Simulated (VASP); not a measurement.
# B2Se3 (R-3m) in VASP: further runs

B2Se3 is run at these levels: PBE; tasks: single point.

Program: VASP 6.6.1. These are calculated values, not measurements. Logs are shortened: lines on timing, memory, paths and dates and some standing lists are left out, and cuts for length are marked.

## (1) The cell of the first run

Symmetry: R-3m, No. 166, trigonal system. Conventional cell: a = 3.243 Å, b = 3.243 Å, c = 29.633 Å, α = 90.00°, β = 90.00°, γ = 120.00°. Within 2.8 Å of B (site symmetry 3m) lie 6 Se at 2.13 to 2.54 Å. Se (site symmetry -3m) has 6 B at 2.54 Å and 12 Se at 3.24 to 3.32 Å within 3.4 Å. Se (site symmetry 3m) has 3 B at 2.13 Å within 2.8 Å.

## (2) Single point, PBE

INCAR

```
SYSTEM = B2Se3
  PREC = Accurate
  ENCUT = 520
  EDIFF = 1E-6
  ISMEAR = 0
  SIGMA = 0.1
  LREAL = .False.
  LASPH = .True.
  NELM = 100
  ALGO = Normal
  ISIF = 2
  LWAVE = .False.
  LCHARG = .False.
  GGA = PE
  NBANDS = 20
```

KPOINTS

```
Automatic mesh
0
Gamma
  6 6 6
  0 0 0
```

POSCAR

```
B2Se3
1.0
    1.6212658743      0.9360382890      9.8777852213
   -1.6212658743      0.9360382890      9.8777852213
    0.0000000000     -1.8720765779      9.8777852213
B Se
2 3
Direct
    0.3913592213      0.3913592213      0.3913592213
    0.6086407787      0.6086407787      0.6086407787
    0.0000000000      0.0000000000      0.0000000000
    0.2407477990      0.2407477990      0.2407477990
    0.7592522010      0.7592522010      0.7592522010
```

Potentials or basis: VASP PAW PBE potentials, release 64 (B, Se).

The run is started by

```bash
$ cat potpaw_PBE.64/B/POTCAR potpaw_PBE.64/Se/POTCAR > POTCAR
$ mpirun -np 1 vasp_std > vasp.out
```

OUTCAR:

```text
SYSTEM = B2Se3
   PREC = Accurate
   ENCUT = 520
   EDIFF = 1E-6
   ISMEAR = 0
   LREAL = .False.
   LASPH = .True.
   NELM = 100
   ISIF = 2
   GGA = PE

 ion  position               nearest neighbor table
   1  0.391  0.391  0.391-   5 2.13   5 2.13   5 2.13
   2  0.609  0.609  0.609-   4 2.13   4 2.13   4 2.13
   3  0.000  0.000  0.000-
   4  0.241  0.241  0.241-   2 2.13   2 2.13   2 2.13
   5  0.759  0.759  0.759-   1 2.13   1 2.13   1 2.13

  LATTYP: Found a trigonal (rhomboedric) cell.
 ALAT       =    10.0536218146
 COS(alpha) =     0.9479892173

  Lattice vectors:

 A1 = (   1.6212658743,   0.9360382890,   9.8777852213)
 A2 = (  -1.6212658743,   0.9360382890,   9.8777852213)
 A3 = (   0.0000000000,  -1.8720765779,   9.8777852213)

Analysis of symmetry for initial positions (statically):
=====================================================================
 Subroutine PRICEL returns:
 Original cell was already a primitive cell.

 Routine SETGRP: Setting up the symmetry group for a
 trigonal (rhombohedral) supercell.

 Subroutine GETGRP returns: Found 12 space group operations
 (whereof 12 operations were pure point group operations)
 out of a pool of 12 trial point group operations.

The static configuration has the point symmetry D_3d.

Analysis of symmetry for dynamics (positions and initial velocities):
=====================================================================
 Subroutine PRICEL returns:
 Original cell was already a primitive cell.

 Routine SETGRP: Setting up the symmetry group for a
 trigonal (rhombohedral) supercell.

 Subroutine GETGRP returns: Found 12 space group operations
 (whereof 12 operations were pure point group operations)
 out of a pool of 12 trial point group operations.

The dynamic configuration has the point symmetry D_3d.

 Subroutine INISYM returns: Found 12 space group operations
 (whereof 12 operations are pure point group operations),
 and found     1 'primitive' translations

----------------------------------------------------------------------------------------

                                     Primitive cell

  volume of cell :      89.9412

  direct lattice vectors                    reciprocal lattice vectors
     1.621265874  0.936038289  9.877785221     0.308400990  0.178055394  0.033745756
[... 86 lines left out ...]
   ISPIN  =      1    spin polarized calculation?
   LNONCOLLINEAR =      F non collinear calculations
   LSORBIT =      F    spin-orbit coupling
   LASPH  =      T    aspherical Exc in radial PAW
   ENCUT  =  520.0 eV  38.22 Ry    6.18 a.u.  18.69 18.69 18.69*2*pi/ulx,y,z
   NELM   =    100;   NELMIN=  2; NELMDL= -5     # of ELM steps
   EDIFF  = 0.1E-05   stopping-criterion for ELM
   LREAL  =      F    real-space projection
   EDIFFG = 0.1E-04   stopping-criterion for IOM
   NSW    =      0    number of steps for IOM
   IBRION =     -1    ionic relax: 0-MD 1-quasi-New 2-CG
   NFREE  =      0    steps in history (QN), initial steepest desc. (CG)
   ISIF   =      2    stress and relaxation
   ISYM   =      2    0-nonsym 1-usesym 2-fastsym
   POTIM  = 0.5000    time-step for ionic-motion
   TEBEG  =    0.0;   TEEND  =   0.0 temperature during run
   PSTRESS=    0.0 pullay stress
   NELECT =      24.0000    total number of electrons
   NUPDOWN=      -1.0000    fix difference up-down
   EMIN   =  10.00;   EMAX   =-10.00  energy-range for DOS
   EFERMI =   0.00;   METHOD = LEGACY
   ISMEAR =     0;   SIGMA  =   0.10  broadening in eV -4-tet -1-fermi 0-gaus
   EFERMI_NEDOS =   21; number of points for ismear=-14 and -15
   IALGO  =     38    algorithm
   IMIX   =      4    mixing-type and parameters
     AMIX     =   0.40;   BMIX     =  1.00
     AMIX_MAG =   1.60;   BMIX_MAG =  1.00
  volume/ion in A,a.u.               =      17.99       121.39
  Fermi-wavevector in a.u.,A,eV,Ry     =   1.053964  1.991703 15.113891  1.110840
  Thomas-Fermi vector in A             =   2.189106
   LORBIT       =      0    0 simple, 1 ext, 2 COOP (PROOUT), +10 PAW based schemes
   GGA     = PE    functional components
   LHFCALC =     F    Hartree Fock is set to
   AEXX    =    0.0000 exact exchange contribution
   IVDW    =     0    specifies the selected vdW correction
   LEPSILON=     F    determine dielectric tensor
   LRPA    =     F    only Hartree local field effects (RPA)
 non-spin polarized calculation
 Gauss-broadening in eV      SIGMA  =   0.10
  energy-cutoff  :      520.00
  volume of cell :       89.94
 maximum number of plane-waves:      2454
 NGX is ok and might be reduce to    80

 number of electron      24.0000000 magnetization

 Free energy of the ion-electron system (eV)
  ---------------------------------------------------
  ext. energy  EPLUGINS =         0.00000000
  ---------------------------------------------------
  free energy    TOTEN  =       -21.67178188 eV

  energy without entropy =      -21.66589407  energy(sigma->0) =      -21.66883797

 E-fermi :   4.3530     XC(G=0):  -9.5473

 val. band max:        4.2879751315   @ k =   0.5000   0.1667   0.1667
 cond. band min:       4.7800708529   @ k =   0.5000   0.5000   0.5000
 fundamental gap:      0.4920957214
 Fermi energy:         4.3529618358

 k-point     1 :       0.0000    0.0000    0.0000
  band No.  band energies     occupation
      1     -12.2449      2.00000
      2     -11.7144      2.00000
      3      -9.8725      2.00000
      4      -3.3747      2.00000
      5      -0.8644      2.00000
      6       2.7267      2.00000
[... 541 lines left out ...]
     19      11.0709      0.00000
     20      11.3219      0.00000

 [... further k-points ...]
[... 5 lines left out ...]
  --------------------------------------------------------------------------------------
  -------------------------------------------------------------------------------------
  Total        0.1109923      0.1109923      0.1348570      0.0000000      0.0000000      0.0000000
  in kB        1.9771726      1.9771726      2.4022899      0.0000000      0.0000000      0.0000000
  external PRESSURE =       2.1188784 kB  Pullay stress =       0.0000000 kB

 VOLUME and BASIS-vectors are now :
 -----------------------------------------------------------------------------
  energy-cutoff  :      520.00
  volume of cell :       89.94
      direct lattice vectors                 reciprocal lattice vectors
     1.621265874  0.936038289  9.877785221     0.308400990  0.178055394  0.033745756
    -1.621265874  0.936038289  9.877785221    -0.308400990  0.178055394  0.033745756
     0.000000000 -1.872076578  9.877785221     0.000000000 -0.356110789  0.033745756

 POSITION                                       TOTAL-FORCE (eV/Angst)
 -----------------------------------------------------------------------------------
      0.00000      0.00000     11.59729         0.000000     -0.000000     -0.027519
      0.00000      0.00000     18.03607         0.000000      0.000000      0.027519
      0.00000      0.00000      0.00000         0.000000     -0.000000     -0.000000
      0.00000      0.00000      7.13417         0.000000     -0.000000     -0.034519
      0.00000      0.00000     22.49919         0.000000      0.000000      0.034519
 -----------------------------------------------------------------------------------
    total drift:                                0.000000      0.000000     -0.000000

  FREE ENERGIE OF THE ION-ELECTRON SYSTEM (eV)
  ---------------------------------------------------
  free  energy   TOTEN  =       -21.6717818779 eV

  energy  without entropy=      -21.6658940715  energy(sigma->0) =      -21.66883797
```

stdout:

```text
POSCAR found type information on POSCAR B Se
 POSCAR found :  2 types and       5 ions
 scaLAPACK will be used
 LDA part: xc-table for (Slater+PW92), standard interpolation
 POSCAR, INCAR and KPOINTS ok, starting setup
 FFT: planning ... GRIDC
 FFT: planning ... GRID_SOFT
 FFT: planning ... GRID
 WAVECAR not read
 entering main loop
```

Wall time 6.2 min (1 thread of AMD EPYC 9R45 (Zen 5), shared host); peak memory 0.87 GiB.

Results:

```yaml
Free_energy: -21.6718 eV
Pressure: 0.2 GPa
Largest_force: 0.035 eV/Å
Band_gap_on_the_k_mesh: zero (bands 12 and 13 overlap by 0.86 eV)
```

Forces in eV/Å, atoms in the order of the input:
```
B    0.000  0.000 -0.028
B    0.000  0.000  0.028
Se   0.000  0.000  0.000
Se   0.000  0.000 -0.035
Se   0.000  0.000  0.035
```

Levels at points of the mesh, in eV from the Fermi level:
```csv
k point,band 9,band 10,band 11,band 12,band 13,band 14,band 15,band 16
"(0.00, 0.00, 0.00)",-1.27,-1.27,0.43,0.43,1.89,3.17,3.17,3.22
"(0.50, 0.00, 0.00)",-3.89,-3.47,-1.22,-1.09,-0.36,1.36,2.37,4.53
"(0.50, 0.50, 0.00)",-3.90,-3.46,-1.20,-0.95,-0.37,1.32,2.38,3.81
"(0.50, 0.50, 0.50)",-1.27,-1.27,0.43,0.43,2.60,3.16,3.18,3.18
```

Caveat: the k points lie up to 0.37 Å⁻¹ apart, too coarse for converged energies and pressures of a metal.

## (3) Single point, PBE

This run uses another cell than the first one, of 18.07 Å³/atom.

INCAR

```
SYSTEM = B2Se3
  PREC = Accurate
  ENCUT = 520
  EDIFF = 1E-6
  ISMEAR = 0
  SIGMA = 0.1
  LREAL = .FALSE.
  LASPH = .TRUE.
  NELM = 100
  ALGO = Normal
  ISIF = 2
  LWAVE = .FALSE.
  LCHARG = .FALSE.
  GGA = PE
  NBANDS = 20
```

KPOINTS

```
regular mesh
0
G
  12 12 12
  0 0 0
```

POSCAR

```
B2Se3
1.0
    1.6249508301      0.9381657992      9.8797625464
   -1.6249508301      0.9381657992      9.8797625464
    0.0000000000     -1.8763315983      9.8797625464
B Se
2 3
Direct
    0.3914228403      0.3914228403      0.3914228403
    0.6085771597      0.6085771597      0.6085771597
    0.0000000000      0.0000000000      0.0000000000
    0.2408051208      0.2408051208      0.2408051208
    0.7591948792      0.7591948792      0.7591948792
```

Potentials or basis: VASP PAW PBE potentials, release 64 (B, Se).

The run is started by

```bash
$ cat potpaw_PBE.64/B/POTCAR potpaw_PBE.64/Se/POTCAR > POTCAR
$ mpirun -np 1 vasp_std > vasp.out
```

Run time: 28 min. Hardware: 1 thread of AMD EPYC 9R45 (Zen 5), shared host; peak memory 1.1 GiB.

It converged, with:

* Free energy: -21.6291 eV
* Pressure: 0.1 GPa
* Largest force: 0.028 eV/Å
* Band gap on the k mesh: zero (bands 12 and 13 overlap by 0.88 eV)

Forces on the atoms (eV/Å):
```
B    0.000  0.000 -0.026
B    0.000  0.000  0.026
Se   0.000  0.000  0.000
Se   0.000  0.000 -0.028
Se   0.000  0.000  0.028
```

Levels at points of the mesh, in eV from the Fermi level:
```tsv
k point	band 9	band 10	band 11	band 12	band 13	band 14	band 15	band 16
(0.00, 0.00, 0.00)	-1.43	-1.43	0.35	0.35	1.76	3.01	3.01	3.03
(0.50, 0.00, 0.00)	-3.97	-3.61	-1.30	-1.21	-0.43	1.22	2.23	4.43
(0.50, 0.50, 0.00)	-4.03	-3.61	-1.29	-1.07	-0.44	1.18	2.24	3.70
(0.50, 0.50, 0.50)	-1.43	-1.43	0.35	0.35	2.46	2.96	3.03	3.03
```

The gap in the log of VASP goes by the Fermi energy; the results here count the filled bands.